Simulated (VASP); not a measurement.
RbSr3:

```
Rb Sr
1.0
     0.00000    4.96000    4.96000
     4.96000    0.00000    4.96000
     4.96000    4.96000    0.00000
Rb Sr
1 3
Direct
  0.00000 0.00000 0.00000
  0.50000 0.50000 0.50000
  0.25000 0.25000 0.25000
  0.75000 0.75000 0.75000
```

```yaml
Program: VASP 6.6.1
Task: relaxation of cell and atoms
Functional: LDA
Potentials_or_basis: VASP PAW LDA potentials, release 64 (Rb_sv, Sr_sv)
Cutoff: 500 eV
k_mesh: 3 × 3 × 3
Occupations: gaussian, width 0.05 eV
Spin: no spin polarisation
```

At the start: pressure -1.4 GPa; volume 61.01 Å³/atom.

**Question.** Where does the relaxation end?

**Answer.** Over 4 steps the energy falls by 46.6 meV/atom and the volume is 51.77 Å³/atom (-15.2 %); space group Fm-3m (No. 225, to 0.1 Å) before and after.

The path:
```tsv
step	energy change (eV)	largest force (eV/Å)	pressure (GPa)	volume (Å³)
1	0.0000	0.0000	-1.41	244.05
2	-0.1336	0.0000	-0.86	225.61
3	-0.1845	0.0000	-0.17	210.48
4	-0.1862	0.0000	0.02	207.06
```

Final structure:
```
Rb Sr
1.0
     0.00000    4.69561    4.69561
     4.69561    0.00000    4.69561
     4.69561    4.69561    0.00000
Rb Sr
1 3
Cartesian
  4.6956 4.6956 0.0000
  4.6956 4.6956 4.6956
  2.3478 2.3478 2.3478
  7.0434 7.0434 7.0434
```

Caveat: the k points lie up to 0.39 Å⁻¹ apart in the final cell, too coarse for converged energies and pressures of a metal; the volume moved by over 15 % at a fixed basis, so the end points are rough.

Time and hardware: the LDA cell relaxation behind this (4 atoms in its input) took 2 min of wall time on one MPI rank of Intel Xeon Platinum 8259CL (Skylake/Cascade Lake). The command was `mpirun -np 1 vasp_std > vasp.out`. The host was shared, so the time is rough.
